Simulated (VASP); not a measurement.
# ZnSi11N15 (a cell with a defect) in VASP: settings compared

ZnSi11N15 (a cell with a defect) is run at these levels: PBE, LDA, PBEsol; tasks: single point.

Everything below comes from runs of VASP 6.6.1. Logs are shortened: lines on timing, memory, paths and dates and some standing lists are left out, and cuts for length are marked.

## (1) The cell of the first run

The cell holds a defect, 27 atoms: a = 7.663 Å, b = 7.663 Å, c = 5.852 Å, α = 90.00°, β = 90.00°, γ = 120.00°.

## (2) Single point, PBE

The input, INCAR:

```
ALGO = Normal ; EDIFF = 1E-6
ENCUT = 520 ; GGA = PE
GGA_COMPAT = False ; ISIF = 2
ISMEAR = -1 ; LASPH = True
LCHARG = False ; LREAL = False
LWAVE = False ; NBANDS = 84
NELECT = 130.0 ; NELM = 120
PREC = Accurate ; SIGMA = 0.01
```

The input, KPOINTS:

```
Automatic mesh
0
Gamma
  1 1 1
  0.25 0.25 0.25
```

The input, POSCAR:

```
ZnSi11N15
1.0
    7.6633883300      0.0000000000      0.0000000000
   -3.8316941700      6.6366889800      0.0000000000
    0.0000000000      0.0000000000      5.8522780000
Si N Zn
11 15 1
Direct
    0.2227067925      0.8120130409      0.3605994110
    0.4004575072      0.2301888795      0.1255024112
    0.8089400925      0.5788024739      0.1253129123
    0.1778444436      0.4041836235      0.3666929356
    0.5885912304      0.7638919068      0.3653686650
    0.7675379013      0.1810773420      0.1246753828
    0.2225864921      0.8118554322      0.8869411193
    0.9288565680      0.7336920586      0.6245333868
    0.1786131888      0.4043193840      0.8803797427
    0.5886341852      0.7644708100      0.8812137769
    0.8103415438      0.1019781102      0.6237837642
    0.3328985433      0.6653998723      0.3762652765
    0.6567751993      0.3242047362      0.1286459734
    0.9603904295      0.6552654514      0.3625562559
    0.2987894526      0.9665324109      0.1239932553
    0.6720454697      0.7027138102      0.1232942112
    0.3406311604      0.3187785365      0.3557860717
    0.0263231166      0.3351463368      0.1229528057
    0.6943419338      0.0275754974      0.3673588302
    0.3328504301      0.6654072555      0.8652073603
    0.9597424595      0.6558924206      0.8873377170
    0.2096676286      0.9142247012      0.6240968047
    0.7134604192      0.7585360735      0.6236651779
    0.3437918250      0.3214022845      0.8946107823
    0.0338142336      0.3173180190      0.6239606184
    0.6932602279      0.0287578641      0.8799619567
    0.3600455224      0.2061356204      0.6253974948
```

Potentials or basis: VASP PAW PBE potentials, release 64 (Si, N, Zn).

On the command line:

```console
$ cat potpaw_PBE.64/Si/POTCAR potpaw_PBE.64/N/POTCAR potpaw_PBE.64/Zn/POTCAR > POTCAR
$ mpirun -np 1 vasp_std > vasp.out
```

OUTCAR:

```text
EDIFF = 1E-6
   ENCUT = 520
   GGA = PE
   ISIF = 2
   ISMEAR = -1
   LASPH = True
   LREAL = False
   NELECT = 130.0
   NELM = 120
   PREC = Accurate

 ion  position               nearest neighbor table
   1  0.223  0.812  0.361-  12 1.71  15 1.72  14 1.75  22 1.75   8 2.54   7 2.77   4 2.97   5 3.01
                            27 3.07   3 3.08   7 3.08   2 3.11
   2  0.400  0.230  0.126-  17 1.67  24 1.68  13 1.72  15 1.77   3 2.93  27 2.94  27 2.94   4 2.99
                             9 3.00   6 3.02   1 3.11   7 3.12
   3  0.809  0.579  0.125-  13 1.70  14 1.71  21 1.72  16 1.73   6 2.90   2 2.93   5 3.04  10 3.05
                             1 3.08   7 3.09   8 3.11   8 3.12
   4  0.178  0.404  0.367-  17 1.67  12 1.74  18 1.75  25 1.79   9 2.85  27 2.94   1 2.97   5 2.97
                             2 2.99  11 3.01   9 3.01   6 3.07
   5  0.589  0.764  0.365-  12 1.71  16 1.71  19 1.76  23 1.80  11 2.74  10 2.83   4 2.97   1 3.01
                            10 3.02   3 3.04   6 3.11   8 3.12
   6  0.768  0.181  0.125-  13 1.69  18 1.73  19 1.75  26 1.75   3 2.90   2 3.02  11 3.03  11 3.04
                             4 3.07   9 3.08   5 3.11  10 3.12
   7  0.223  0.812  0.887-  20 1.71  15 1.73  22 1.75  21 1.75   8 2.54   1 2.77   9 2.97  10 3.00
                            27 3.07   1 3.08   3 3.09   2 3.12
   8  0.929  0.734  0.625-  14 1.71  21 1.71  23 1.75  22 1.89   7 2.54   1 2.54   3 3.11  10 3.12
                             3 3.12   5 3.12
   9  0.179  0.404  0.880-  24 1.68  18 1.74  20 1.74  25 1.79   4 2.85  27 2.93   7 2.97  10 2.97
                             2 3.00   4 3.01  11 3.01   6 3.08
  10  0.589  0.764  0.881-  20 1.71  16 1.72  26 1.77  23 1.80  11 2.73   5 2.83   9 2.97   7 3.00
                             5 3.02   3 3.05   8 3.12   6 3.12
  11  0.810  0.102  0.624-  25 1.68  19 1.69  26 1.69  23 2.35  10 2.73   5 2.74   4 3.01   9 3.01
                             6 3.03   6 3.04
  12  0.333  0.665  0.376-   1 1.71   5 1.71   4 1.74
  13  0.657  0.324  0.129-   6 1.69   3 1.70   2 1.72
  14  0.960  0.655  0.363-   8 1.71   3 1.71   1 1.75
  15  0.299  0.967  0.124-   1 1.72   7 1.73   2 1.77
  16  0.672  0.703  0.123-   5 1.71  10 1.72   3 1.73
  17  0.341  0.319  0.356-   2 1.67   4 1.67  27 1.84
  18  0.026  0.335  0.123-   6 1.73   9 1.74   4 1.75
  19  0.694  0.028  0.367-  11 1.69   6 1.75   5 1.76
  20  0.333  0.665  0.865-   7 1.71  10 1.71   9 1.74
  21  0.960  0.656  0.887-   8 1.71   3 1.72   7 1.75
  22  0.210  0.914  0.624-   7 1.75   1 1.75   8 1.89  27 1.94
  23  0.713  0.759  0.624-   8 1.75  10 1.80   5 1.80  11 2.35
  24  0.344  0.321  0.895-   2 1.68   9 1.68  27 1.84
  25  0.034  0.317  0.624-  11 1.68   9 1.79   4 1.79
  26  0.693  0.029  0.880-  11 1.69   6 1.75  10 1.77
  27  0.360  0.206  0.625-  17 1.84  24 1.84  22 1.94   9 2.93   2 2.94   2 2.94   4 2.94   7 3.07
                             1 3.07

  LATTYP: Found a hexagonal cell.
 ALAT       =     7.6633883300
 C/A-ratio  =     0.7636671597
[... 176 lines left out ...]
   NUPDOWN=      -1.0000    fix difference up-down
   EMIN   =  10.00;   EMAX   =-10.00  energy-range for DOS
   EFERMI =   0.00;   METHOD = LEGACY
   ISMEAR =    -1;   SIGMA  =   0.01  broadening in eV -4-tet -1-fermi 0-gaus
   EFERMI_NEDOS =   21; number of points for ismear=-14 and -15
   IALGO  =     38    algorithm
   IMIX   =      4    mixing-type and parameters
     AMIX     =   0.40;   BMIX     =  1.00
     AMIX_MAG =   1.60;   BMIX_MAG =  1.00
  volume/ion in A,a.u.               =      11.02        74.39
  Fermi-wavevector in a.u.,A,eV,Ry     =   1.242101  2.347230 20.991267  1.542815
  Thomas-Fermi vector in A             =   2.376470
   LORBIT       =      0    0 simple, 1 ext, 2 COOP (PROOUT), +10 PAW based schemes
   GGA     = PE    functional components
   LHFCALC =     F    Hartree Fock is set to
   AEXX    =    0.0000 exact exchange contribution
   IVDW    =     0    specifies the selected vdW correction
   LEPSILON=     F    determine dielectric tensor
   LRPA    =     F    only Hartree local field effects (RPA)
 non-spin polarized calculation
  energy-cutoff  :      520.00
  volume of cell :      297.64
 maximum number of plane-waves:      8005
 NGX is ok and might be reduce to    60
   NGX = 29   NGY = 29   NGZ = 21

 number of electron     129.9999985 magnetization

 Free energy of the ion-electron system (eV)
  ---------------------------------------------------
  ext. energy  EPLUGINS =         0.00000000
  ---------------------------------------------------
  free energy    TOTEN  =      -217.07312305 eV

  energy without entropy =     -217.07312305  energy(sigma->0) =     -217.07312305

 E-fermi :   5.9781     XC(G=0): -10.4811

 val. band max:        5.6902337883   @ k =  -0.2500  -0.2500   0.2500
 cond. band min:       9.3719422627   @ k =   0.2500   0.5000   0.2500
 fundamental gap:      3.6817084744
 Fermi energy:         5.9781408995

 k-point     1 :       0.2500    0.2500    0.2500
  band No.  band energies     occupation
      1     -11.9639      2.00000
      2     -11.5048      2.00000
      3     -10.9777      2.00000
      4     -10.5296      2.00000
      5     -10.3083      2.00000
      6      -9.9877      2.00000
[... 469 lines left out ...]
     76      12.0994      0.00000
     77      12.3388      0.00000
 [bands above 77 left out]

------------------------ aborting loop because EDIFF is reached ----------------------------------------

  FORCE on cell =-STRESS in cart. coord.  units (eV):
  Direction    XX          YY          ZZ          XY          YZ          ZX
  --------------------------------------------------------------------------------------
  -------------------------------------------------------------------------------------
  Total        1.7296391      5.3415979      8.2036575     -4.7326183      0.0356864      0.0070613
  in kB        9.3104108     28.7530902     44.1591654    -25.4750365      0.1920949      0.0380102
  external PRESSURE =      27.4075554 kB  Pullay stress =       0.0000000 kB

 VOLUME and BASIS-vectors are now :
 -----------------------------------------------------------------------------
  energy-cutoff  :      520.00
  volume of cell :      297.64
      direct lattice vectors                 reciprocal lattice vectors
     7.663388330  0.000000000  0.000000000     0.130490582  0.075338772  0.000000000
    -3.831694170  6.636688980  0.000000000     0.000000000  0.150677545  0.000000000
     0.000000000  0.000000000  5.852278000     0.000000000  0.000000000  0.170873632

 POSITION                                       TOTAL-FORCE (eV/Angst)
 -----------------------------------------------------------------------------------
     -1.40470      5.38908      2.11033        -0.069082     -0.054501      0.042601
      2.18685      1.52769      0.73448        -0.072625      0.099706     -0.039126
      3.98143      3.84133      0.73337        -0.022848     -0.054417     -0.046666
     -0.18582      2.68244      2.14599        -0.023982      0.010887      0.000833
      1.58360      5.06971      2.13824         0.053610     -0.048901      0.016730
      5.18811      1.20175      0.72963         0.086004      0.058469     -0.084399
[... 19 lines left out ...]
      5.20253      0.19086      5.14978         0.004724      0.037904      0.080587
      1.96932      1.36806      3.66000         0.021657      0.012221      0.009408
 -----------------------------------------------------------------------------------
    total drift:                               -0.000731      0.001246     -0.000130

  FREE ENERGIE OF THE ION-ELECTRON SYSTEM (eV)
  ---------------------------------------------------
  free  energy   TOTEN  =      -217.0731230502 eV

  energy  without entropy=     -217.0731230502  energy(sigma->0) =     -217.07312305
```

OSZICAR:

```text
N       E                     dE             d eps       ncg     rms          rms(c)
DAV:   1     0.931303682048E+03    0.93130E+03   -0.61193E+04  1008   0.150E+03
DAV:   2    -0.122132175014E+03   -0.10534E+04   -0.98475E+03  1184   0.359E+02
DAV:   3    -0.245232045294E+03   -0.12310E+03   -0.12157E+03  1120   0.133E+02
DAV:   4    -0.250173019037E+03   -0.49410E+01   -0.49058E+01  1248   0.286E+01
DAV:   5    -0.250332642773E+03   -0.15962E+00   -0.15939E+00  1312   0.499E+00    0.414E+01
DAV:   6    -0.216976609078E+03    0.33356E+02   -0.11713E+02  1416   0.551E+01    0.189E+01
DAV:   7    -0.217278684046E+03   -0.30207E+00   -0.17057E+01  1152   0.140E+01    0.992E+00
DAV:   8    -0.217093116593E+03    0.18557E+00   -0.14972E+00  1400   0.617E+00    0.399E+00
DAV:   9    -0.217066681337E+03    0.26435E-01   -0.26551E-01  1416   0.262E+00    0.753E-01
DAV:  10    -0.217069163243E+03   -0.24819E-02   -0.69774E-02  1336   0.119E+00    0.446E-01
DAV:  11    -0.217071651910E+03   -0.24887E-02   -0.87295E-03  1296   0.678E-01    0.233E-01
DAV:  12    -0.217072809582E+03   -0.11577E-02   -0.18949E-03  1368   0.431E-01    0.909E-02
DAV:  13    -0.217073046420E+03   -0.23684E-03   -0.52581E-04  1312   0.211E-01    0.320E-02
DAV:  14    -0.217073098165E+03   -0.51745E-04   -0.10267E-04  1168   0.524E-02    0.167E-02
DAV:  15    -0.217073116993E+03   -0.18828E-04   -0.27990E-05  1216   0.295E-02    0.703E-03
DAV:  16    -0.217073121526E+03   -0.45328E-05   -0.71199E-06  1184   0.253E-02    0.334E-03
DAV:  17    -0.217073122693E+03   -0.11674E-05   -0.16381E-06   792   0.102E-02    0.167E-03
DAV:  18    -0.217073123050E+03   -0.35701E-06   -0.85694E-07   760   0.722E-03
   1 F= -.21707312E+03 E0= -.21707312E+03  d E =-.776572E-13
```

stdout:

```text
POSCAR found type information on POSCAR SiN Zn
 POSCAR found :  3 types and      27 ions
 scaLAPACK will be used
 -----------------------------------------------------------------------------
|                                                                             |
|                                                                             |
|     You have a (more or less) 'large supercell' and for larger cells it     |
|     might be more efficient to use real-space projection operators.         |
|     Therefore, try LREAL= Auto in the INCAR file.                           |
|     Mind: For very accurate calculation, you might also keep the            |
|     reciprocal projection scheme (i.e. LREAL=.FALSE.).                      |
|                                                                             |
 -----------------------------------------------------------------------------

 LDA part: xc-table for (Slater+PW92), standard interpolation
 POSCAR, INCAR and KPOINTS ok, starting setup
 FFT: planning ... GRIDC
 FFT: planning ... GRID_SOFT
 FFT: planning ... GRID
 WAVECAR not read
 entering main loop
 the old and the new charge density differ
 old charge density:   131.00000 new  130.00000
    0.414E+01
```

Wall time 3.4 min (1 thread of Intel Xeon Platinum 8375C at 2.90GHz (Ice Lake), shared host); peak memory 0.45 GiB.

Results:

```
Free energy   : -217.0731 eV
Largest force : 0.156 eV/Å
```

Forces in eV/Å, atoms in the order of the input:
```
Si  -0.069 -0.055  0.043
Si  -0.073  0.100 -0.039
Si  -0.023 -0.054 -0.047
Si  -0.024  0.011  0.001
Si   0.054 -0.049  0.017
Si   0.086  0.058 -0.084
Si  -0.047 -0.068  0.026
Si   0.046 -0.056  0.011
Si   0.011  0.022 -0.017
Si   0.030 -0.070  0.012
Si   0.066  0.119  0.030
N   -0.043 -0.040  0.081
N    0.075  0.088 -0.072
N   -0.016  0.070  0.039
N    0.018 -0.081 -0.026
N    0.022  0.000  0.033
N    0.028  0.022 -0.146
N   -0.106 -0.085  0.070
N   -0.033  0.110 -0.052
N   -0.032  0.002  0.080
N    0.071  0.059 -0.116
N    0.079  0.006 -0.013
N   -0.103  0.004  0.007
N   -0.016 -0.013  0.100
N   -0.028 -0.151 -0.024
N    0.005  0.038  0.081
Zn   0.022  0.012  0.009
```

Levels at points of the mesh, in eV from the Fermi level:
```tsv
k point	band 61	band 62	band 63	band 64	band 65	band 66	band 67	band 68	band 69	band 70
(0.25, 0.25, 0.25)	-1.10	-0.96	-0.86	-0.38	-0.29	3.43	3.57	4.46	4.86	5.13
```

Caveat: the cell carries a net charge on a neutralising background, which shifts energy and pressure; the cell is charged against a uniform background, so pressure and absolute levels hang on convention.

## (3) Single point, PBE

The input, INCAR:

```
SYSTEM = ZnSi11N15
PREC     = Accurate       ! precision mode
ENCUT    = 520            ! plane-wave cutoff, eV
EDIFF    = 1E-6           ! SCF threshold, eV
ISMEAR   = -1             ! smearing method
SIGMA    = 0.01           ! smearing width, eV
LREAL    = .FALSE.        ! projectors in reciprocal space
LASPH    = .TRUE.         ! aspherical terms in the spheres
NELM     = 120            ! most SCF steps
ALGO     = Normal         ! electronic algorithm
ISIF     = 2              ! what is computed and relaxed
LWAVE    = .FALSE.        ! write WAVECAR
LCHARG   = .FALSE.        ! write CHGCAR
GGA      = PE             ! functional
NELECT   = 130.0        
NBANDS   = 84             ! bands
GGA_COMPAT= .FALSE.
```

KPOINTS is that of step 2.

The input, POSCAR:

```
ZnSi11N15
1.0
    7.6633883300      0.0000000000      0.0000000000
   -3.8316941700      6.6366889800      0.0000000000
    0.0000000000      0.0000000000      5.8522780000
Si N Zn
11 15 1
Direct
    0.2547465653      0.8405388616      0.3717596806
    0.3998128364      0.2386346572      0.1269281808
    0.8297161576      0.5921842973      0.1261360106
    0.1699607914      0.4106451286      0.3647058462
    0.5841165412      0.7503625701      0.3653184281
    0.7634980254      0.1750324602      0.1251697202
    0.2540450918      0.8397077243      0.8745293713
    0.8920790437      0.6972033817      0.6247621866
    0.1707780755      0.4102422169      0.8820230344
    0.5838363942      0.7513290159      0.8802575681
    0.7997613206      0.1248185658      0.6230343125
    0.3333462259      0.6667824895      0.3680132762
    0.6639785862      0.3336755733      0.1339601434
    0.9846339304      0.6902033550      0.3683813380
    0.3220977398      0.9803679244      0.1232586695
    0.6714165361      0.6930980213      0.1225285265
    0.3187126668      0.3098636995      0.3542547022
    0.0177915164      0.3482768301      0.1226766739
    0.7080058010      0.0181813552      0.3675652455
    0.3330274214      0.6663322650      0.8726581341
    0.9827931006      0.6876008524      0.8814335204
    0.3232540554      0.9661734970      0.6233225763
    0.6742884158      0.7003364199      0.6234614965
    0.3226943725      0.3125808677      0.8977396494
    0.0233920682      0.3374278962      0.6235805955
    0.7048448108      0.0206194686      0.8787084277
    0.3837304740      0.2362183921      0.6256714052
```

Potentials or basis: VASP PAW PBE potentials, release 64 (Si, N, Zn).

On the command line:

```console
$ cat potpaw_PBE.64/Si/POTCAR potpaw_PBE.64/N/POTCAR potpaw_PBE.64/Zn/POTCAR > POTCAR
$ mpirun -np 1 vasp_std > vasp.out
```

It took 3.4 min on 1 thread of Intel Xeon Platinum 8375C at 2.90GHz (Ice Lake), shared host; peak memory 0.45 GiB.

It converged, with:

| Quantity | Value |
| --- | --- |
| Free energy | -216.3632 eV |
| Largest force | 0.509 eV/Å |

Forces in eV/Å, atoms in the order of the input:
```
Si  -0.089 -0.151 -0.004
Si  -0.052  0.114 -0.079
Si  -0.047 -0.054 -0.061
Si   0.051  0.043 -0.017
Si   0.003 -0.064  0.037
Si   0.076  0.144 -0.091
Si  -0.098 -0.100  0.060
Si   0.100  0.086  0.009
Si   0.088  0.039  0.004
Si   0.034 -0.028  0.010
Si   0.313  0.129  0.065
N   -0.007 -0.015  0.051
N    0.093  0.130 -0.161
N   -0.007 -0.018  0.040
N   -0.001 -0.105 -0.023
N    0.015  0.096  0.034
N    0.105  0.083 -0.162
N   -0.089 -0.134  0.069
N   -0.148  0.157  0.001
N   -0.027  0.002  0.101
N    0.084  0.057 -0.106
N   -0.344 -0.374  0.036
N   -0.083  0.154 -0.010
N    0.072  0.076  0.111
N    0.034 -0.083 -0.005
N   -0.023  0.005  0.074
Zn  -0.054 -0.189  0.017
```

Levels at points of the mesh, in eV from the Fermi level:
| k point | band 63 | band 64 | band 65 | band 66 | band 67 | band 68 |
| --- | --- | --- | --- | --- | --- | --- |
| (0.25, 0.25, 0.25) | -0.87 | -0.52 | -0.25 | 2.22 | 2.99 | 3.71 |

Caveat: the cell carries a net charge on a neutralising background, which shifts energy and pressure; the cell is charged against a uniform background, so pressure and absolute levels hang on convention.

(Part 1 of 3 ends here.)
